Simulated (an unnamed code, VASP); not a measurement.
CoSn3 in VASP and in the unnamed code

INCAR

```
  PREC = Accurate
  ENCUT = 520
  EDIFF = 1E-6
  ISMEAR = 0
  SIGMA = 0.1
  LREAL = F
  LASPH = T
  NELM = 80
  ALGO = Fast
  ISIF = 2
  LWAVE = F
  LCHARG = F
  GGA = PS
  NBANDS = 34
```

The input KPOINTS:

```
regular mesh
0
Gamma
  10 10 10
```

File POSCAR:

```
CoSn3
1.0
    4.2771191833      0.0000000000      0.0000000000
    0.0000000000      4.2771191833      0.0000000000
    0.0000000000      0.0000000000      4.2771191833
Sn Co
3 1
Direct
    0.0000000000      0.5000000000      0.5000000000
    0.5000000000      0.0000000000      0.5000000000
    0.5000000000      0.5000000000      0.0000000000
    0.0000000000      0.0000000000      0.0000000000
```

Input for the unnamed code:

```yaml
crystal:
  lattice:
    - [4.2771191833, 0.0, 0.0]
    - [0.0, 4.2771191833, 0.0]
    - [0.0, 0.0, 4.2771191833]
  atoms:
    - { symbol: Sn, position: [0.0, 0.5, 0.5] }
    - { symbol: Sn, position: [0.5, 0.0, 0.5] }
    - { symbol: Sn, position: [0.5, 0.5, 0.0] }
    - { symbol: Co, position: [0.0, 0.0, 0.0] }
basis:
  ecutwfc: 420
kpoints:
  mp_grid: { grid: [10, 10, 10] }
hamiltonian:
  xc: pbesol
scf:
  occupations: { method: gaussian, width: 0.1 }
  lower_state_search: "off"
output:
  forces: true
  stress: true
  eigenvalues: true
```

Alike in both runs: task single point; functional PBEsol; k mesh 10 × 10 × 10; occupations gaussian, width 0.1 eV; no spin polarisation.

|  | VASP | unnamed code |
| --- | --- | --- |
| version | VASP 6.6.1 | unnamed code |
| potentials or method | VASP PAW PBE potentials, release 64 (Sn_d, Co) | scalar-relativistic, plane waves, PAW |
| plane-wave cutoff (eV) | 520 | 420 |
| valence electrons in the cell | 51 | 59 |

```csv
,VASP,unnamed code,unnamed code less VASP
gap on the k mesh at the Fermi level (eV),none,none,-
pressure (GPa),6.0,6.0,-0.09
```

VASP's potentials were made for PBE, not for PBEsol. A gap of «none» marks a metal or a gap that the smearing closes. VASP's potentials hold 51 valence electrons a cell and the unnamed code's 59, so a difference there can come from the potentials and not from the codes.

Run times:

- unnamed code: 6.6 s of wall time on 1 thread of an Intel Xeon Platinum 8375C (Ice Lake), started by `dft run input.yaml --threads 1 --pin off --max-ram 2560MiB --backend cpu --events-out ev --progress --plain --runs-dir out`.

Each run was timed once on a host shared with other jobs, which can slow it. A run may also have computed things that aren't shown. The unnamed code was a development build. These times show the scale of the cost.
